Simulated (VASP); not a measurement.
The system is KTaO3.

```
CELL_PARAMETERS angstrom
3.98538 0.00000 0.00000
0.00000 3.98538 0.00000
0.00000 0.00000 3.98538
ATOMIC_POSITIONS crystal
K 0.50000 0.50000 0.50000
Ta 0.00000 0.00000 0.00000
O 0.50000 0.00000 0.00000
O 0.00000 0.50000 0.00000
O 0.00000 0.00000 0.50000
```

Base run:

- Program: VASP 6.6.1
- Functional: r2SCAN
- Potentials or basis: VASP PAW PBE potentials, release 64 (K_sv, Ta_pv, O)
- Cutoff: 660 eV
- k mesh: 8 × 8 × 8
- Occupations: gaussian, width 0.02 eV
- Spin: no spin polarisation

Its results: band gap on the k mesh 2.61 eV (least direct gap 3.26 eV); pressure 1.5 GPa.

Question: The run is repeated on the same cell with these changes: functional from r2SCAN to PBEsol; cutoff from 660 eV to 600 eV. What comes out?

Answer: Band gap on the k mesh 2.09 eV (least direct gap 2.71 eV); pressure 0.6 GPa.

Caveats: the PAW data sets were made with another functional, which shifts forces and pressure a little; spin-orbit coupling is left out, which moves the levels of the heavy elements.

A k mesh can miss the band edges.

Wall time of the runs with 5 atoms in the input: PBEsol single point, 89 s; r2SCAN single point, 7 min. They ran on one MPI rank of virtual AMD Turin. Launch command: `mpirun -np 1 vasp_std > vasp.out`. Each time covers all that its run computed. The hosts were shared with other jobs, which can slow a run.
